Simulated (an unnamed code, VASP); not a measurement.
**Cr: VASP beside the unnamed code**

```
Cr
1.0
     2.71400    0.00000    0.00000
    -1.35700    2.35039    0.00000
     0.00000    0.00000    4.41000
Cr
2
Direct
  0.66667 0.33333 0.75000
  0.33333 0.66667 0.25000
```

Alike in both runs: task single point; functional PBE; k mesh 11 × 11 × 6; occupations gaussian, width 0.02 eV; collinear spin.

|  | VASP | unnamed code |
| --- | --- | --- |
| version | VASP 6.6.1 | unnamed code |
| potentials or method | VASP PAW PBE potentials, release 64 (Cr_pv), cutoff 530 eV | all-electron LAPW, scalar-relativistic |

|  | VASP | unnamed code | unnamed code less VASP |
| --- | --- | --- | --- |
| gap on the k mesh at the Fermi level (eV) | none | none | - |
| pressure (GPa) | -25.7 | -25.6 | +0.07 |
| traceless stress, the component that is largest in VASP (GPa) | 2.64 | 2.62 | -0.017 |
| net moment per atom (μB) | 0.87 | 0.87 | -0.003 |
| size of the moment on the site where the two differ most (μB) | 0.81 | 0.84 | +0.030 |

Site moments also hang on the region over which each program counts them. A gap of «none» marks a metal or a gap that the smearing closes. The unnamed code ran all-electron here, and VASP with PAW potentials.

Run times:

- unnamed code: 60 s of wall time on 2 threads of an Intel Xeon at 2.7 GHz, started by `dft run input.yaml --threads 2 --pin off --max-ram 6144MiB --backend cpu --events-out ev --progress --plain --runs-dir out`.

Each time is that of a single run on a host shared with other jobs, which can slow it. A time includes anything else that the run computed. The unnamed code was a development build.
